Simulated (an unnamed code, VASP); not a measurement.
## One calculation of MgSe, two programs

```
Mg Se
1.0
    -0.02395    2.74320    2.77563
     2.70580    0.02899    2.72270
     2.75492    2.73938   -0.02013
Mg Se
1 1
Direct
  0.05798 0.98857 0.96384
  0.47496 0.54094 0.45976
```

Alike in both runs: task single point; functional PBE; k mesh 4 × 4 × 4; no spin polarisation.

```csv
,VASP,unnamed code
version,VASP 6.6.1,unnamed code
potentials or method,"VASP PAW PBE potentials, release 64 (Mg, Se), cutoff 600 eV","plane waves, PAW"
occupations,"gaussian, width 0.01 eV",fixed
valence electrons in the cell,8,26
```

VASP gave:

```
pressure (GPa)                                                : 3.2
traceless stress, the component that is largest in VASP (GPa) : 3.37
rms of the force components (eV/Å)                            : 0.456
```

Problem. Which values does the unnamed code return?

Solution. Pressure (GPa): 3.3; traceless stress, the component that is largest in VASP (GPa): 3.36; rms of the force components (eV/Å): 0.454.

Atom by atom the forces differ by 0.002 eV/Å (rms over components). VASP's potentials hold 8 valence electrons a cell and the unnamed code's 26, so a difference there can come from the potentials and not from the codes. The unnamed code's warnings: stress scf threshold loose.

The k mesh is coarse, so the values compare programs but aren't converged.
